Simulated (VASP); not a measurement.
Here is a VASP 6.6.1 calculation.

The input INCAR:

```
PREC     = Accurate       # precision mode
ENCUT    = 700            # plane-wave cutoff, eV
EDIFF    = 1E-6           # SCF threshold, eV
ISMEAR   = 0              # smearing method
SIGMA    = 0.1            # smearing width, eV
LREAL    = False          # projectors in reciprocal space
LASPH    = True           # aspherical terms in the spheres
NELM     = 120            # most SCF steps
ALGO     = Normal         # electronic algorithm
ISIF     = 2              # what is computed and relaxed
LWAVE    = False          # write WAVECAR
LCHARG   = False          # write CHGCAR
GGA      = PS             # functional
NBANDS   = 36             # bands
GGA_COMPAT= False
```

KPOINTS

```
regular mesh
0
Gamma
  9 9 12
```

POSCAR

```
TaN
1.0
    5.1781636113      0.0000000000      0.0000000000
   -2.5890818057      4.4844212323      0.0000000000
    0.0000000000      0.0000000000      2.8955690787
Ta N
3 3
Direct
    0.0000000000      0.0000000000      0.0000000000
    0.3333333333      0.6666666667      0.5000000000
    0.6666666667      0.3333333333      0.5000000000
    0.3934289492      0.0000000000      0.0000000000
    0.6065710508      0.6065710508      0.0000000000
    0.0000000000      0.3934289492      0.0000000000
```

Potentials or basis: VASP PAW PBE potentials, release 64 (Ta_sv_GW, N).

Command:

```sh
$ cat potpaw_PBE.64/Ta_sv_GW/POTCAR potpaw_PBE.64/N/POTCAR > POTCAR
$ mpirun -np 1 vasp_std > vasp.out
```

(1) Estimate the band gap on the k mesh.

(2) Estimate the pressure.

## Answers

(1) zero (bands 27 and 28 overlap by 3.22 eV).

(2) 0.2 GPa.

Caveat: the PAW data sets were made with another functional, which shifts forces and pressure a little; spin-orbit coupling is left out, which moves the levels of the heavy elements.

Time and hardware: the PBEsol single point behind this (6 atoms in its input) took 14 min on one MPI rank of AMD EPYC 7R43 (Zen 3). The host was shared with other jobs, which can slow a run.
